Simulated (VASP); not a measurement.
Write the native input for VASP 6.6.1 that does the following.

```yaml
Task: single point
Functional: PBEsol
Potentials_or_basis: VASP PAW PBE potentials, release 64 (Pb_d, O)
Cutoff: 520 eV
k_mesh: 6 × 6 × 5
Occupations: methfessel-paxton, width 0.05 eV
Spin: no spin polarisation
Dipole_correction: no
k_mesh_for_the_DOS: 9 × 9 × 8
Occupations_for_the_DOS: tetrahedron
Further_INCAR_settings: ALGO = Normal; EDIFF = 1e-06; NBANDS = 28
```

Crystal: PbO.

```
Pb O
1.0
     3.99000    0.00000    0.00000
     0.00000    3.99000    0.00000
     0.00000    0.00000    5.01000
Pb O
2 2
Cartesian
  0.0000 1.9950 1.2024
  1.9950 0.0000 3.8076
  0.0000 0.0000 0.0000
  1.9950 1.9950 0.0000
```

These files were run (other wordings do the same):

POSCAR

```
PbO
1.0
    3.9900000000      0.0000000000      0.0000000000
    0.0000000000      3.9900000000      0.0000000000
    0.0000000000      0.0000000000      5.0100000000
Pb O
2 2
Direct
    0.0000000000      0.5000000000      0.2400000000
    0.5000000000      0.0000000000      0.7600000000
    0.0000000000      0.0000000000      0.0000000000
    0.5000000000      0.5000000000      0.0000000000
```

INCAR.step1

```
PREC = Accurate ; ENCUT = 520
EDIFF = 1E-6 ; ISMEAR = 1
SIGMA = 0.05 ; LREAL = F
LASPH = T ; NELM = 120
ALGO = Normal ; ISIF = 2
LWAVE = F ; LCHARG = T
GGA = PS ; NBANDS = 28
GGA_COMPAT = F ; NEDOS = 2001
LORBIT = 11
```

KPOINTS.step1

```
Automatic mesh
0
Gamma
  6 6 5
```

INCAR.step2

```
PREC = Accurate ; ENCUT = 520
EDIFF = 1E-6 ; ISMEAR = -5
SIGMA = 0.05 ; LREAL = F
LASPH = T ; NELM = 120
ALGO = Normal ; ISIF = 2
LWAVE = F ; LCHARG = F
GGA = PS ; LORBIT = 11
NBANDS = 28 ; NEDOS = 1001
ICHARG = 11 ; GGA_COMPAT = F
```

KPOINTS.step2

```
Automatic mesh
0
Gamma
  9 9 8
```

Potentials or basis: VASP PAW PBE potentials, release 64 (Pb_d, O).

The run is started by

```bash
$ cat potpaw_PBE.64/Pb_d/POTCAR potpaw_PBE.64/O/POTCAR > POTCAR
$ cp INCAR.step1 INCAR
$ cp KPOINTS.step1 KPOINTS
$ mpirun -np 1 vasp_std > vasp.out
$ cp INCAR.step2 INCAR
$ cp KPOINTS.step2 KPOINTS
$ mpirun -np 1 vasp_std > vasp.out
```

It gave:

- Valence electrons inside the program's atomic spheres: Pb 11.87; O 4.94

Wall time 3.4 min on 1 thread of Intel Xeon 8481C, on a shared host, peak memory 0.27 GiB.
